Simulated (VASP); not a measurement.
# TlPt (P1) in VASP: single point with r2SCAN

Aim: the single point of TlPt with r2SCAN.

Program: VASP 6.6.1. These are calculated values, not measurements. Logs are shortened: lines on timing, memory, paths and dates and some standing lists are left out, and cuts for length are marked.

## 1. The cell of the first run

The typed cell holds 6 atoms: a = 5.636 Å, b = 5.652 Å, c = 4.669 Å, α = 89.93°, β = 89.95°, γ = 59.90°.

## 2. Single point, r2SCAN

Input file POSCAR:

```
TlPt
1.0
    2.8100332500      4.8857423100      0.0025665300
   -2.8257188600      4.8947985400      0.0033121800
   -0.0006170100      0.0028097200      4.6694299200
Tl Pt
3 3
Direct
    0.4654620000      0.5184200000      0.9498540000
    0.5446480000      0.9571930000      0.0147420000
    0.0038720000      0.5154350000      0.9919260000
    0.0288230000      0.0037760000      0.0277450000
    0.3154190000      0.3464980000      0.4896500000
    0.6498480000      0.6499780000      0.4871370000
```

Input file INCAR.step1:

```
SYSTEM = TlPt
PREC     = Accurate       ! precision mode
ENCUT    = 520            ! plane-wave cutoff, eV
ISMEAR   = -1             ! smearing method
SIGMA    = 0.1            ! smearing width, eV
LREAL    = .False.        ! projectors in reciprocal space
LASPH    = .True.         ! aspherical terms in the spheres
NELM     = 100            ! most SCF steps
NBANDS   = 44             ! bands
GGA      = PE             ! functional
ALGO     = Normal         ! electronic algorithm
EDIFF    = 1E-4           ! SCF threshold, eV
LWAVE    = .True.         ! write WAVECAR
LCHARG   = .False.        ! write CHGCAR
```

Input file INCAR.step2:

```
SYSTEM = TlPt
PREC     = Accurate       ! precision mode
ENCUT    = 520            ! plane-wave cutoff, eV
EDIFF    = 1E-7           ! SCF threshold, eV
ISMEAR   = -1             ! smearing method
SIGMA    = 0.1            ! smearing width, eV
LREAL    = .False.        ! projectors in reciprocal space
LASPH    = .True.         ! aspherical terms in the spheres
NELM     = 100            ! most SCF steps
ALGO     = Normal         ! electronic algorithm
ISIF     = 2              ! what is computed and relaxed
LWAVE    = .False.        ! write WAVECAR
LCHARG   = .False.        ! write CHGCAR
METAGGA  = R2SCAN         ! meta-GGA
LMIXTAU  = .True.       
NBANDS   = 44             ! bands
ISTART   = 1
```

Input file KPOINTS:

```
regular mesh
0
Gamma
  4 4 4
  0 0 0
```

Potentials or basis: VASP PAW PBE potentials, release 64 (Tl_d, Pt).

On the command line:

```bash
$ cat potpaw_PBE.64/Tl_d/POTCAR potpaw_PBE.64/Pt/POTCAR > POTCAR
$ cp INCAR.step1 INCAR
$ mpirun -np 1 vasp_std > vasp.out
$ cp INCAR.step2 INCAR
$ mpirun -np 1 vasp_std > vasp.out
```

OUTCAR:

```text
SYSTEM = TlPt
   PREC = Accurate
   ENCUT = 520
   EDIFF = 1E-7
   ISMEAR = -1
   LREAL = .False.
   LASPH = .True.
   NELM = 100
   ISIF = 2
   METAGGA = R2SCAN
   ISTART = 1

 ion  position               nearest neighbor table
   1  0.465  0.518  0.950-   3 2.62   4 2.64   6 2.66   5 2.67   2 2.75   6 2.95   5 2.97   2 2.99
                             3 3.03   4 3.07
   2  0.545  0.957  0.015-   3 2.54   6 2.68   1 2.75   4 2.79   4 2.87   6 2.90   5 2.93   1 2.99
                             3 3.10   5 3.11
   3  0.004  0.515  0.992-   2 2.54   1 2.62   5 2.78   5 2.79   4 2.83   4 2.84   6 2.89   6 2.93
                             1 3.03   2 3.10
   4  0.029  0.004  0.028-   1 2.64   2 2.79   3 2.83   3 2.84   2 2.87   1 3.07
   5  0.315  0.346  0.490-   1 2.67   3 2.78   3 2.79   2 2.93   1 2.97   2 3.11   6 3.12   6 3.25
                             6 3.41
   6  0.650  0.650  0.487-   1 2.66   2 2.68   3 2.89   2 2.90   3 2.93   1 2.95   5 3.12   5 3.25
                             5 3.41

  LATTYP: Found a triclinic cell.
 ALAT       =     5.6518802883
 B/A-ratio  =     0.9971477010
 C/A-ratio  =     0.8261729845
 COS(alpha) =     0.0002654118
 COS(beta)  =     0.0011732192
 COS(gamma) =     0.5013519473

  Lattice vectors:

 A1 = (  -2.8257188600,   4.8947985400,   0.0033121800)
 A2 = (  -5.6357521100,   0.0090562300,   0.0007456500)
 A3 = (  -0.0006170100,   0.0028097200,   4.6694299200)

Analysis of symmetry for initial positions (statically):
=====================================================================
 Subroutine PRICEL returns:
 Original cell was already a primitive cell.

 Routine SETGRP: Setting up the symmetry group for a
 triclinic supercell.

 Subroutine GETGRP returns: Found  1 space group operations
 (whereof  1 operations were pure point group operations)
 out of a pool of  2 trial point group operations.

The static configuration has the point symmetry C_1 .

Analysis of symmetry for dynamics (positions and initial velocities):
=====================================================================
 Subroutine PRICEL returns:
 Original cell was already a primitive cell.

 Routine SETGRP: Setting up the symmetry group for a
 triclinic supercell.

 Subroutine GETGRP returns: Found  1 space group operations
 (whereof  1 operations were pure point group operations)
 out of a pool of  2 trial point group operations.

The dynamic configuration has the point symmetry C_1 .

 Subroutine INISYM returns: Found  1 space group operations
 (whereof  1 operations are pure point group operations),
 and found     1 'primitive' translations

----------------------------------------------------------------------------------------

                                     Primitive cell

  volume of cell :     128.6908

  direct lattice vectors                    reciprocal lattice vectors
     2.810033250  4.885742310  0.002566530     0.177603357  0.102528690 -0.000038226
    -2.825718860  4.894798540  0.003312180    -0.177274776  0.101959580 -0.000084777
    -0.000617010  0.002809720  4.669429920     0.000028128 -0.000128678  0.214158986

  length of vectors
     5.636201857  5.651880288  4.669430806     0.205073368  0.204504546  0.214159027

  position of ions in fractional coordinates (direct lattice)
     0.465462000  0.518420000  0.949854000
     0.544648000  0.957193000  0.014742000
     0.003872000  0.515435000  0.991926000
     0.028823000  0.003776000  0.027745000
     0.315419000  0.346498000  0.489650000
     0.649848000  0.649978000  0.487137000

  ion indices of the primitive-cell ions
   primitive index   ion index
                 1           1
                 2           2
                 3           3
                 4           4
                 5           5
                 6           6

----------------------------------------------------------------------------------------

 KPOINTS: regular mesh

Automatic generation of k-mesh.
 Grid dimensions read from file:
 generate k-points for:    4    4    4

 Generating k-lattice:

  Cartesian coordinates                     Fractional coordinates (reciprocal lattice)
     0.044400839  0.025632173 -0.000009557     0.250000000 -0.000000000  0.000000000
    -0.044318694  0.025489895 -0.000021194    -0.000000000  0.250000000  0.000000000
     0.000007032 -0.000032169  0.053539747     0.000000000 -0.000000000  0.250000000

  Length of vectors
     0.051268342  0.051126137  0.053539757

  Shift w.r.t. Gamma in fractional coordinates (k-lattice)
     0.000000000  0.000000000  0.000000000

 Subroutine IBZKPT returns following result:
 ===========================================

 Found     36 irreducible k-points:

 Following reciprocal coordinates:
            Coordinates               Weight
  0.000000  0.000000  0.000000      1.000000
  0.250000  0.000000  0.000000      2.000000
  0.500000  0.000000  0.000000      1.000000
 -0.000000  0.250000 -0.000000      2.000000
  0.250000  0.250000  0.000000      2.000000
  0.500000  0.250000 -0.000000      2.000000
[... 16 lines left out ...]
  0.000000 -0.250000  0.250000      2.000000
  0.250000 -0.250000  0.250000      2.000000
 [... further k-points ...]
   k-points           NKPTS =     36   k-points in BZ     NKDIM =     36   number of bands    NBANDS=     44
   number of dos      NEDOS =    301   number of ions     NIONS =      6
   total plane-waves  NPLWV =  63504
   dimension x,y,z NGX =    42 NGY =   42 NGZ =   36
   dimension x,y,z NGXF=    84 NGYF=   84 NGZF=   72
   ions per type =               3   3
   NGX,Y,Z   is equivalent  to a cutoff of  12.39, 12.35, 12.82 a.u.
   NGXF,Y,Z  is equivalent  to a cutoff of  24.78, 24.71, 25.63 a.u.
 SYSTEM =  TlPt
   PREC   = accura    normal or accurate (medium, high low for compatibility)
   ISTART =      1    job   : 0-new  1-cont  2-samecut
   ICHARG =      0    charge: 1-file 2-atom 10-const
   ISPIN  =      1    spin polarized calculation?
   LNONCOLLINEAR =      F non collinear calculations
   LSORBIT =      F    spin-orbit coupling
   LASPH  =      T    aspherical Exc in radial PAW
   ENCUT  =  520.0 eV  38.22 Ry    6.18 a.u.  10.48 10.51  8.68*2*pi/ulx,y,z
   NELM   =    100;   NELMIN=  2; NELMDL=  0     # of ELM steps
   EDIFF  = 0.1E-06   stopping-criterion for ELM
   LREAL  =      F    real-space projection
   EDIFFG = 0.1E-05   stopping-criterion for IOM
   NSW    =      0    number of steps for IOM
   IBRION =     -1    ionic relax: 0-MD 1-quasi-New 2-CG
   NFREE  =      0    steps in history (QN), initial steepest desc. (CG)
   ISIF   =      2    stress and relaxation
   ISYM   =      2    0-nonsym 1-usesym 2-fastsym
   POTIM  = 0.5000    time-step for ionic-motion
   TEBEG  =    0.0;   TEEND  =   0.0 temperature during run
   PSTRESS=    0.0 pullay stress
   NELECT =      69.0000    total number of electrons
   NUPDOWN=      -1.0000    fix difference up-down
   EMIN   =  10.00;   EMAX   =-10.00  energy-range for DOS
   EFERMI =   0.00;   METHOD = LEGACY
   ISMEAR =    -1;   SIGMA  =   0.10  broadening in eV -4-tet -1-fermi 0-gaus
   EFERMI_NEDOS =   21; number of points for ismear=-14 and -15
   IALGO  =     38    algorithm
   IMIX   =      4    mixing-type and parameters
     AMIX     =   0.40;   BMIX     =  1.00
     AMIX_MAG =   1.60;   BMIX_MAG =  1.00
  volume/ion in A,a.u.               =      21.45       144.74
  Fermi-wavevector in a.u.,A,eV,Ry     =   1.329971  2.513280 24.066286  1.768822
  Thomas-Fermi vector in A             =   2.459093
   LORBIT       =      0    0 simple, 1 ext, 2 COOP (PROOUT), +10 PAW based schemes
   METAGGA = R2SCAN    functional components
   LHFCALC =     F    Hartree Fock is set to
   AEXX    =    0.0000 exact exchange contribution
   IVDW    =     0    specifies the selected vdW correction
   LEPSILON=     F    determine dielectric tensor
   LRPA    =     F    only Hartree local field effects (RPA)
 non-spin polarized calculation
  energy-cutoff  :      520.00
  volume of cell :      128.69
 maximum number of plane-waves:      3488
 NGX is ok and might be reduce to    42
   NGX = 21   NGY = 21   NGZ = 17

 number of electron      69.0000008 magnetization

 Free energy of the ion-electron system (eV)
  ---------------------------------------------------
  ext. energy  EPLUGINS =         0.00000000
  ---------------------------------------------------
  free energy    TOTEN  =      -309.17148246 eV

  energy without entropy =     -309.07021820  energy(sigma->0) =     -309.12085033

 E-fermi :   7.7742     XC(G=0): -12.1306

 val. band max:        7.7633430249   @ k =   0.0000   0.0000   0.5000
 cond. band min:       7.7766326372   @ k =  -0.0000   0.2500   0.5000
 fundamental gap:      0.0132896123
 Fermi energy:         7.7742401865

 k-point     1 :       0.0000    0.0000    0.0000
  band No.  band energies     occupation
      1      -6.9905      2.00000
      2      -6.3496      2.00000
      3      -5.9820      2.00000
      4      -5.7622      2.00000
      5      -5.5151      2.00000
      6      -5.2100      2.00000
[... 36 lines left out ...]
     43      15.5494      0.00000
     44      15.5982      0.00000

 k-point     2 :       0.2500    0.0000    0.0000
  band No.  band energies     occupation
      1      -6.6636      2.00000
      2      -6.1836      2.00000
      3      -5.8590      2.00000
      4      -5.6345      2.00000
      5      -5.3997      2.00000
      6      -5.2004      2.00000
[... 36 lines left out ...]
     43      14.8499      0.00000
     44      15.4463      0.00000

 k-point     3 :       0.5000    0.0000    0.0000
  band No.  band energies     occupation
      1      -6.1002      2.00000
      2      -6.0120      2.00000
      3      -5.7415      2.00000
      4      -5.4026      2.00000
      5      -5.3382      2.00000
      6      -5.3186      2.00000
[... 36 lines left out ...]
     43      14.2414      0.00000
     44      14.4271      0.00000

 k-point     4 :      -0.0000    0.2500   -0.0000
  band No.  band energies     occupation
      1      -6.7897      2.00000
      2      -6.2187      2.00000
      3      -5.8496      2.00000
      4      -5.6821      2.00000
      5      -5.3896      2.00000
      6      -5.1737      2.00000
[... 882 lines left out ...]
     43      14.9050      0.00000
     44      15.3168      0.00000

 k-point    23 :       0.0000   -0.2500    0.2500
  band No.  band energies     occupation
      1      -6.7489      2.00000
      2      -6.2207      2.00000
      3      -5.8733      2.00000
      4      -5.7731      2.00000
      5      -5.3692      2.00000
      6      -5.1587      2.00000
[... 36 lines left out ...]
     43      14.6203      0.00000
     44      16.2291      0.00000

 k-point    24 :       0.2500   -0.2500    0.2500
  band No.  band energies     occupation
      1      -6.3424      2.00000
      2      -6.0038      2.00000
      3      -5.7509      2.00000
      4      -5.5642      2.00000
      5      -5.3023      2.00000
      6      -5.1946      2.00000
[... 36 lines left out ...]
     43      15.1070      0.00000
     44      15.3347      0.00000

 [... further k-points ...]

------------------------ aborting loop because EDIFF is reached ----------------------------------------

  FORCE on cell =-STRESS in cart. coord.  units (eV):
  Direction    XX          YY          ZZ          XY          YZ          ZX
  --------------------------------------------------------------------------------------
  -------------------------------------------------------------------------------------
  Total       14.3346594     12.3732374      0.9517665      1.1465381     -0.8592570     -0.7954612
  in kB      178.4640013    154.0446400     11.8493269     14.2741991    -10.6975987     -9.9033523
  external PRESSURE =     114.7859894 kB  Pullay stress =       0.0000000 kB

 VOLUME and BASIS-vectors are now :
 -----------------------------------------------------------------------------
  energy-cutoff  :      520.00
  volume of cell :      128.69
      direct lattice vectors                 reciprocal lattice vectors
     2.810033250  4.885742310  0.002566530     0.177603357  0.102528690 -0.000038226
    -2.825718860  4.894798540  0.003312180    -0.177274776  0.101959580 -0.000084777
    -0.000617010  0.002809720  4.669429920     0.000028128 -0.000128678  0.214158986

 POSITION                                       TOTAL-FORCE (eV/Angst)
 -----------------------------------------------------------------------------------
     -0.15753      4.81436      4.43819         2.403534      0.525456      0.592909
     -1.17429      7.34632      0.07340        -3.789281      1.720250     -0.200765
     -1.44621      2.54466      4.63345         1.857607     -1.981699     -0.099574
      0.07031      0.15938      0.12964        -1.416690      0.349995      0.355896
     -0.09307      3.23847      2.28834         0.358338     -0.446876     -0.557232
     -0.01086      6.35787      2.27847         0.586491     -0.167126     -0.091233
 -----------------------------------------------------------------------------------
    total drift:                               -0.000400      0.000127      0.000287

  FREE ENERGIE OF THE ION-ELECTRON SYSTEM (eV)
  ---------------------------------------------------
  free  energy   TOTEN  =      -309.1714824633 eV

  energy  without entropy=     -309.0702182001  energy(sigma->0) =     -309.12085033
```

It took 8.2 min on 1 thread of AMD EPYC 9R45 (Zen 5), shared host; peak memory 0.32 GiB.

Results:

```
Free energy            : -309.1715 eV
Pressure               : 11.5 GPa
Largest force          : 4.166 eV/Å
Band gap on the k mesh : zero (an odd number of electrons rules out a gap without spin polarisation)
```

Forces on the atoms (eV/Å):
```
Tl   2.404  0.525  0.593
Tl  -3.789  1.720 -0.201
Tl   1.858 -1.982 -0.100
Pt  -1.417  0.350  0.356
Pt   0.358 -0.447 -0.557
Pt   0.586 -0.167 -0.091
```

Stress tensor (GPa, compression positive):
```
17.85  1.43 -0.99
 1.43 15.40 -1.07
-0.99 -1.07  1.18
```

Caveat: the cell stands under pressure; the PAW data sets were made with another functional, which shifts forces and pressure a little; spin-orbit coupling is left out, which moves the levels of the heavy elements.
